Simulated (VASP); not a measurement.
A run of VASP 6.6.1 is set up as follows.

File INCAR:

```
SYSTEM = Al2Cu
PREC = Accurate ; ENCUT = 520
EDIFF = 1E-6 ; ISMEAR = -1
SIGMA = 0.1 ; LREAL = .FALSE.
LASPH = .TRUE. ; NELM = 60
ALGO = Normal ; ISIF = 2
LWAVE = .FALSE. ; LCHARG = .FALSE.
GGA = PE ; IVDW = 12
NBANDS = 46
```

KPOINTS

```
Automatic mesh
0
G
  2 2 1
  0 0 0
```

File POSCAR:

```
Al2Cu
1.0
    5.7426620000      0.0000000000      0.0000000000
    0.0000000000      5.7021880000      0.0000000000
    0.0000000000      0.0000000000     16.3069960000
Al Cu
8 4
Direct
    0.7641229799      0.7550259655      0.1439259567
    0.2709196536      0.7244236774      0.1352609641
    0.2631358071      0.2534114975      0.1562703517
    0.8214831380      0.2331911891      0.1647759035
    0.4016430011      0.8077425718      0.3463912053
    0.8735321703      0.6754950907      0.3612008000
    0.7359653067      0.1965035176      0.3237812777
    0.2494661883      0.3307151571      0.3423499951
    0.0000000000      0.5000010522      0.0613233731
    0.4999946018      0.0000000000      0.0613233731
    0.5492052292      0.4927582184      0.2374318360
    0.0651091776     -0.0474730051      0.2494144231
```

Potentials or basis: VASP PAW PBE potentials, release 64 (Al, Cu).

Launch:

```sh
$ cat potpaw_PBE.64/Al/POTCAR potpaw_PBE.64/Cu/POTCAR > POTCAR
$ mpirun -np 1 vasp_std > vasp.out
```

Q: Predict the largest force.

A: 1.553 eV/Å.

Q: What does it give for the band gap on the k mesh?

A: Zero (bands 34 and 35 overlap by 1.08 eV).

Q: Estimate the dispersion energy per atom.

A: -0.225 eV.

Forces on the atoms (eV/Å):
```
Al   0.186  0.105  0.013
Al   0.260  0.549  0.346
Al   1.096 -0.520 -0.314
Al  -1.207 -0.115 -0.970
Al  -0.362  0.098 -0.100
Al   0.073  0.189 -0.551
Al   0.326 -0.405  0.727
Al  -0.130 -0.419 -0.332
Cu  -0.006 -0.515  0.152
Cu   0.398  0.407  0.533
Cu  -0.417  0.315  0.111
Cu  -0.217  0.310  0.385
```

Caveat: the k points lie up to 0.55 Å⁻¹ apart, too coarse for converged energies and pressures of a metal; there is no dipole correction, which matters where the two faces differ.

Time and hardware: the PBE+D3(BJ) single point behind this (12 atoms in its input) took 2.4 min of wall time on one MPI rank of AMD EPYC 9R45 (Zen 5). The host was shared, so the time is rough.
